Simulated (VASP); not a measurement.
Here is a VASP 6.6.1 calculation.

The input POSCAR:

```
Hf
1.0
    4.6825826142      0.0000000000      0.0000000000
   -2.3412913071      4.0552354992      0.0000000000
    0.0000000000      0.0000000000      2.9259419450
Hf
3
Direct
    0.6666666667      0.3333333333      0.5000000000
    0.3333333333      0.6666666667      0.5000000000
    0.0000000000      0.0000000000      0.0000000000
```

INCAR.step1

```
SYSTEM = Hf
  ALGO = Normal
  EDIFF = 1E-4
  ENCUT = 520
  GGA = PE
  ISMEAR = 0
  LASPH = .TRUE.
  LCHARG = .FALSE.
  LREAL = .FALSE.
  LWAVE = .TRUE.
  NBANDS = 22
  NELM = 100
  PREC = Accurate
  SIGMA = 0.05
```

Contents of INCAR.step2:

```
SYSTEM = Hf
  ALGO = Normal
  EDIFF = 1E-7
  ENCUT = 520
  ISIF = 2
  ISMEAR = 0
  ISTART = 1
  LASPH = .TRUE.
  LCHARG = .FALSE.
  LMIXTAU = .TRUE.
  LREAL = .FALSE.
  LWAVE = .FALSE.
  METAGGA = R2SCAN
  NBANDS = 22
  NELM = 100
  PREC = Accurate
  SIGMA = 0.05
```

KPOINTS

```
k-points
0
G
  10 10 14
  0 0 0
```

Potentials or basis: VASP PAW PBE potentials, release 64 (Hf_pv).

The run is started by

```sh
$ cat potpaw_PBE.64/Hf_pv/POTCAR > POTCAR
$ cp INCAR.step1 INCAR
$ mpirun -np 1 vasp_std > vasp.out
$ cp INCAR.step2 INCAR
$ mpirun -np 1 vasp_std > vasp.out
```

(1) Predict the band gap on the k mesh.

(2) What does it give for the pressure?

Answers

(1) zero (bands 15 and 16 overlap by 1.01 eV).

(2) 25.9 GPa.

Caveat: the cell stands under pressure; the PAW data sets were made with another functional, which shifts forces and pressure a little; spin-orbit coupling is left out, which moves the levels of the heavy elements.

Cost: the r2SCAN single point behind this (3 atoms in its input) took 4.9 min (wall time) on one MPI rank of AMD EPYC 9R45 (Zen 5). The host was shared with other jobs, which can slow a run.
